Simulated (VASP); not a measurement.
A run of VASP 6.6.1:

The input INCAR:

```
SYSTEM = Mg7O
PREC = Accurate
ENCUT = 840
EDIFF = 1E-7
ISMEAR = 0
SIGMA = 0.1
LREAL = .FALSE.
LASPH = .TRUE.
NELM = 120
ALGO = Normal
ISIF = 3
LWAVE = .FALSE.
LCHARG = .FALSE.
GGA = PE
IBRION = 2
NSW = 90
EDIFFG = -0.04
GGA_COMPAT = .FALSE.
NELMIN = 4
```

Contents of KPOINTS:

```
Automatic mesh
0
G
  6 6 4
  0 0 0
```

Contents of POSCAR:

```
Mg7O
1.0
    4.6996220800      0.0000000000      0.0000000000
   -2.3498110400      4.0699921100      0.0000000000
    0.0000000000      0.0000000000      6.5309487900
Mg O
7 1
Direct
    0.5000000000      0.0000000000      0.7803368200
    0.0000000000      0.5000000000      0.7803368200
    0.5000000000      0.5000000000      0.7803368200
    0.0000000000      0.5000000000      0.2196631800
    0.5000000000      0.0000000000      0.2196631800
    0.5000000000      0.5000000000      0.2196631800
    0.0000000000      0.0000000000      0.5000000000
    0.0000000000      0.0000000000      0.0000000000
```

Potentials or basis: VASP PAW PBE potentials, release 64 (Mg_sv, O).

Launch:

```sh
$ cat potpaw_PBE.64/Mg_sv/POTCAR potpaw_PBE.64/O/POTCAR > POTCAR
$ mpirun -np 1 vasp_std > vasp.out
```

Hardware: 1 thread of Intel(R) Xeon(R) Platinum 8124M CPU @ 3.00GHz (Skylake/Cascade Lake), with other jobs on the host.

**Question.** How long does it take, and how much memory?

**Answer.** Wall time 62 min on 1 thread of Intel(R) Xeon(R) Platinum 8124M CPU @ 3.00GHz (Skylake/Cascade Lake) (shared host), peak memory 0.52 GiB. Counts: scf iterations 181, k points 21, ion steps 14.
